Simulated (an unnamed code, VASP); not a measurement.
**KI in VASP and in the unnamed code**

```
CELL_PARAMETERS angstrom
4.11955 0.00000 0.00000
0.00000 4.11955 0.00000
0.00000 0.00000 4.46284
ATOMIC_POSITIONS crystal
K 0.00000 0.00000 0.00000
I 0.50000 0.50000 0.50000
```

Change from the starting cell: strain -0.040 along x and y, +0.040 along z, atoms carried along.

Alike in both runs: task single point; functional PBEsol; k mesh 6 × 6 × 6; occupations gaussian, width 0.05 eV; no spin polarisation.

|  | VASP | unnamed code |
| --- | --- | --- |
| version | VASP 6.6.1 | unnamed code |
| potentials or method | VASP PAW PBE potentials, release 64 (K_sv, I) | scalar-relativistic, plane waves, PAW |
| plane-wave cutoff (eV) | 520 | 420 |
| valence electrons in the cell | 16 | 26 |

The unnamed code gave:

| Property | Result |
| --- | --- |
| gap on the k mesh at the Fermi level (eV) | 3.01 |
| least direct gap on the mesh (eV) | 3.37 |
| pressure (GPa) | 0.0 |
| traceless stress, the component that is largest in VASP (GPa) | -1.62 |

Task: What did VASP give for the same quantities?

Result: gap on the k mesh at the Fermi level (eV): 3.01; least direct gap on the mesh (eV): 3.37; pressure (GPa): 0.1; traceless stress, the component that is largest in VASP (GPa): -1.61.

VASP's potentials were made for PBE, not for PBEsol. VASP's potentials hold 16 valence electrons a cell and the unnamed code's 26, so a difference there can come from the potentials and not from the codes.

Spin-orbit coupling is off throughout.
